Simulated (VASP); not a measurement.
Runs of VASP 6.6.1 on LaO3 (ReO3 type). The structure is that of space group Pm-3m (No. 221), or close to it. The cells are those of the table. 

```csv
cell,gap on the mesh (eV),pressure (GPa)
"a = 4.461 Å, 4 atoms",none,-0.2
"a = 4.400 Å, 4 atoms",none,1.4
"a = 4.550 Å, 4 atoms",none,(b)
"a = 4.491 Å, 4 atoms",none,-0.6
"a = 4.521 Å, 4 atoms",none,(a)
"a = 4.579 Å, 4 atoms",none,-1.6
"a = 4.431 Å, 4 atoms",none,0.5
```

Alike in all rows: task single point; level PBE; potentials or basis VASP PAW PBE potentials, release 64 (La, O); no spin polarisation; k mesh 8 × 8 × 8; cutoff (eV) 520; smearing fermi-dirac 0.0612256 eV.

**Question.** Estimate the missing entries.

**Answer.** (a) -1.0; (b) -1.3.

Caveats: spin-orbit coupling is left out, which moves the levels of the heavy elements; an odd number of electrons without spin polarisation forces a metal; a magnetic or distorted state may lie lower.

A k mesh can miss the band edges, and the runs leave out spin-orbit coupling on La.

A gap of «none» marks levels without a gap at the run's occupations.

Time and hardware: 7 timed runs behind this (PBE single point; inputs of 4 atoms) took 56 to 68 s of wall time each (median 62 s), on one MPI rank of Intel Xeon Platinum 8259CL (Skylake/Cascade Lake). Launch command: `mpirun -np 1 vasp_std > vasp.out`. The hosts were shared, so the times are rough.
